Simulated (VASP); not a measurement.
Crystal: CaO.

```xyz
4
Lattice="3.4154 0.0000 0.0000 -1.7077 2.9578 0.0000 0.0000 0.0000 5.5773" Properties=species:S:1:pos:R:3 pbc="T T T"
Ca    0.0000    0.0000    0.0000
Ca    0.0000    1.9719    2.7887
O     1.7077    0.9859    1.3943
O     1.7077    0.9859    4.1830
```

| Property | Result |
| --- | --- |
| Program | VASP 6.6.1 |
| Task | relaxation of cell and atoms |
| Functional | PBE |
| Potentials or basis | VASP PAW PBE potentials, release 64 (Ca_sv, O) |
| Cutoff | 600 eV |
| k mesh | 9 × 9 × 6 |
| Occupations | gaussian, width 0.02 eV |
| Spin | no spin polarisation |

At the start: pressure 1.2 GPa; volume 14.09 Å³/atom.

Question: Where does the relaxation end?

Answer: Over 5 steps the energy falls by 34.7 meV/atom and the volume is 14.13 Å³/atom (+0.3 %); space group P6_3/mmc (No. 194, to 0.1 Å) before and after.

Step by step:
```tsv
step	energy change (eV)	largest force (eV/Å)	pressure (GPa)	volume (Å³)
1	0.0000	0.0000	1.18	56.34
2	-0.1371	0.0000	-0.97	57.10
3	-0.1372	0.0000	-0.92	57.08
4	-0.1387	0.0000	0.21	56.42
5	-0.1388	0.0000	0.00	56.54
```

Final structure:
```
Ca O
1.0
     3.34091    0.00000    0.00000
    -1.67046    2.89332    0.00000
     0.00000    0.00000    5.84905
Ca O
2 2
Direct
  0.00000 0.00000 0.00000
  0.33333 0.66667 0.50000
  0.66667 0.33333 0.25000
  0.66667 0.33333 0.75000
```

Run time: the PBE cell relaxation behind this (4 atoms in its input) needed 1.8 min on one MPI rank of Intel Xeon 6975P-C (Granite Rapids). Command: `mpirun -np 1 vasp_std > vasp.out`. The host was shared with other jobs, which can slow a run.
